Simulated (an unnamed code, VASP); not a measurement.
# One calculation of MgZr2N, two programs

```
Mg Zr N
1.0
     3.19676    0.00000    0.00000
    -1.59838    2.76847    0.00000
     0.00000    0.00000    8.15906
Mg Zr N
1 2 1
Direct
  0.33333 0.66667 0.00000
  0.66667 0.33333 0.32507
  0.66667 0.33333 0.67493
  0.00000 0.00000 0.50000
```

Change from the starting cell: species swapped into the Co2SbAs type (P-6m2, No. 187).

Alike in both runs: functional PBE; k mesh 18 × 18 × 6; occupations gaussian, width 0.1 eV; no spin polarisation.

The unnamed code relaxed the structure, and its values are those at the end. VASP's run is a single point on that final structure, the one shown.

```csv
,VASP,unnamed code
version,VASP 6.6.1,unnamed code
potentials or method,"VASP PAW PBE potentials, release 64 (Mg, Zr_sv, N)","scalar-relativistic, plane waves, PAW"
plane-wave cutoff (eV),520,420
valence electrons in the cell,31,39
```

```csv
,VASP,unnamed code,unnamed code less VASP
gap on the k mesh at the Fermi level (eV),none,none,-
pressure (GPa),0.0,0.0,-0.05
rms of the force components (eV/Å),0.008,0.002,-0.0057
```

A gap of «none» marks a metal or a gap that the smearing closes. VASP's potentials hold 31 valence electrons a cell and the unnamed code's 39, so a difference there can come from the potentials and not from the codes.

Cost of the runs:

|  | unnamed code | VASP |
| --- | --- | --- |
| wall time | 104 s | not given |
| run on | 1 thread | 1 core |
| processor | Arm Neoverse V1 | AMD EPYC 7R13 |
| launch command | `dft run input.yaml --threads 1 --pin off --max-ram 2560MiB --backend cpu --events-out ev --progress --plain --runs-dir out` | `mpirun -np 1 vasp_std > vasp.out` |

Each run was timed once on a shared host, so it is rough. The unnamed code's time covers its whole relaxation, of 4 steps. The unnamed code was a development build. These times show the scale of the cost.
